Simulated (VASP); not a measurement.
Set up this calculation in VASP 6.6.1, as the native input.

```
Task                   : relaxation of cell and atoms
Functional             : LDA
Potentials or basis    : VASP PAW LDA potentials, release 64 (Hf_pv, Si)
Cutoff                 : 600 eV
k mesh                 : 10 × 10 × 10
Occupations            : gaussian, width 0.1 eV
Spin                   : no spin polarisation
Dipole correction      : no
Further INCAR settings : ALGO = Fast; EDIFF = 1e-06; IBRION = 2; EDIFFG = -0.005; NSW = 100; ISIF = 3
```

The structure of Hf2Si lies in POSCAR:

```
Hf2Si
1.0
   -3.2753522240      3.2753522240      2.5828233930
    3.2753522240     -3.2753522240      2.5828233930
    3.2753522240      3.2753522240     -2.5828233930
Hf Si
4 2
Direct
    0.8435136200      0.6564863800      0.5000000000
    0.3435136200      0.8435136200      0.1870272400
    0.1564863800      0.3435136200      0.5000000000
    0.6564863800      0.1564863800      0.8129727600
    0.7500000000      0.7500000000      0.0000000000
    0.2500000000      0.2500000000      0.0000000000
```

These files were run (other wordings do the same):

INCAR

```
SYSTEM = Hf2Si
PREC = Accurate ; ENCUT = 600
EDIFF = 1E-6 ; ISMEAR = 0
SIGMA = 0.1 ; LREAL = .False.
LASPH = .True. ; NELM = 80
ALGO = Fast ; ISIF = 3
LWAVE = .False. ; LCHARG = .False.
GGA = CA ; IBRION = 2
NSW = 100 ; EDIFFG = -0.005
```

KPOINTS

```
Automatic mesh
0
Gamma
  10 10 10
  0 0 0
```

Potentials or basis: VASP PAW LDA potentials, release 64 (Hf_pv, Si).

The run is started by

```console
$ cat potpaw_LDA.64/Hf_pv/POTCAR potpaw_LDA.64/Si/POTCAR > POTCAR
$ mpirun -np 1 vasp_std > vasp.out
```

It gave:

```yaml
Relaxed_volume: 17.72 Å³/atom
Relaxed_cell: a = 5.229 Å, b = 5.229 Å, c = 5.229 Å, α = 103.80°, β = 103.80°, γ = 121.53°
Space_group_after_relaxing_to_0.1_Å: I4/mcm (No. 140)
Energy_gained_by_relaxing: 14.7 meV/atom
Ionic_steps: 5
Pressure_after_relaxing: 0.0 GPa
Largest_force_after_relaxing: 0.004 eV/Å
Band_gap_on_the_k_mesh: zero (bands 24 and 25 overlap by 0.84 eV)
```

Caveat: spin-orbit coupling is left out, which moves the levels of the heavy elements.

It took 13 min on 1 thread of AMD EPYC 9R45 96-Core Processor (Zen 5), with other jobs on the host, peak memory 0.41 GiB.
